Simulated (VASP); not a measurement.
## Si3N: single point with PBE

Crystal: Si3N.

```
CELL_PARAMETERS angstrom
3.89803 0.00000 0.00000
-1.94901 3.37579 0.00000
0.00000 0.00000 4.11396
ATOMIC_POSITIONS crystal
Si 0.00000 0.00000 0.50000
Si 0.33333 0.66667 0.00000
Si 0.66667 0.33333 0.00000
N 0.00000 0.00000 0.00000
```

```json
{
  "Program": "VASP 6.6.1",
  "Task": "single point",
  "Functional": "PBE",
  "Potentials or basis": "VASP PAW PBE potentials, release 64 (Si, N)",
  "Cutoff": "600 eV",
  "k mesh": "6 × 6 × 4",
  "Occupations": "gaussian, width 0.1 eV",
  "Spin": "collinear spin, ferromagnetic start",
  "Starting moments": "[0.0, 0.0, 0.0, 1.0] μB",
  "Dipole correction": "no",
  "Further INCAR settings": "ALGO = Normal; EDIFF = 1e-06; NBANDS = 20"
}
```

The pressure is 12.7 GPa, the net moment is 0.00 μB per cell and the valence electrons inside the program's atomic spheres are Si 1.46, 1.64 (each value once); N 3.61.

Stress tensor (GPa, compression positive):
```
20.35  0.00  0.00
 0.00 20.35  0.00
 0.00  0.00 -2.52
```

Levels at points of the mesh, in eV from the Fermi level:
Spin up:
```csv
k point,band 4,band 5,band 6,band 7,band 8,band 9,band 10,band 11,band 12,band 13
"(0.00, 0.00, 0.00)",-5.99,-5.99,-5.18,-2.74,-2.74,0.41,0.52,3.30,3.30,6.59
"(0.50, 0.00, 0.00)",-6.56,-6.51,-4.21,-1.33,-1.10,1.43,1.47,2.27,2.83,3.91
"(0.00, 0.00, 0.50)",-5.74,-5.74,-2.44,-2.44,-1.76,1.24,1.38,1.38,2.23,3.97
"(0.50, 0.00, 0.50)",-7.19,-5.90,-5.10,-0.67,-0.25,0.64,1.69,1.83,4.44,5.30
```
Spin down:
```
           k point  band 4  band 5  band 6  band 7  band 8  band 9  band 10  band 11  band 12  band 13
(0.00, 0.00, 0.00)   -5.99   -5.99   -5.18   -2.74   -2.74    0.41     0.52     3.29     3.29     6.59
(0.50, 0.00, 0.00)   -6.56   -6.51   -4.21   -1.33   -1.10    1.43     1.47     2.27     2.83     3.91
(0.00, 0.00, 0.50)   -5.74   -5.74   -2.44   -2.44   -1.76    1.24     1.38     1.38     2.23     3.97
(0.50, 0.00, 0.50)   -7.19   -5.90   -5.10   -0.67   -0.25    0.64     1.69     1.83     4.44     5.30
```

Wall time 41 s on 1 thread of Intel Xeon 8481C (shared host), peak memory 0.22 GiB.

Caveat: the k points lie up to 0.38 Å⁻¹ apart.
